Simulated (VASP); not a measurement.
A run of VASP 6.6.1 is set up as follows.

The input INCAR:

```
PREC = Accurate
ENCUT = 570
EDIFF = 1E-6
ISMEAR = 0
SIGMA = 0.15
LREAL = F
LASPH = T
NELM = 120
ALGO = Normal
ISIF = 2
LWAVE = F
LCHARG = F
NBANDS = 25
GGA_COMPAT = F
```

Contents of KPOINTS:

```
Automatic mesh
0
Gamma
  18 18 10
```

Contents of POSCAR:

```
Pt
1.0
    2.6857160603      0.0000000000      0.0000000000
   -1.3428580301      2.3258983356      0.0000000000
    0.0000000000      0.0000000000      4.6385750967
Pt
2
Direct
    0.6490534533      0.3333333333      0.7500000000
    0.3509465467      0.6666666667      0.2500000000
```

Potentials or basis: VASP PAW LDA potentials, release 64 (Pt_sv_GW).

The run is started by

```bash
$ cat potpaw_LDA.64/Pt_sv_GW/POTCAR > POTCAR
$ mpirun -np 1 vasp_std > vasp.out
```

Problem. What does it give for the band gap on the k mesh?

Solution. Zero (bands 18 and 19 overlap by 1.48 eV).

Problem. Predict the largest force.

Solution. 0.034 eV/Å.

Stress tensor (GPa, compression positive):
```
 8.58 -0.47  0.00
-0.47  8.18  0.00
 0.00  0.00  6.94
```

Caveat: the cell differs from its parent crystal (atoms displaced along a vibrational mode, the cell strained); the cell stands under pressure; spin-orbit coupling is left out, which moves the levels of the heavy elements.

Cost: the LDA single point behind this (2 atoms in its input) took 4.2 min (wall time) on one MPI rank of Intel Xeon Platinum 8488C (Sapphire Rapids). The host was shared with other jobs.
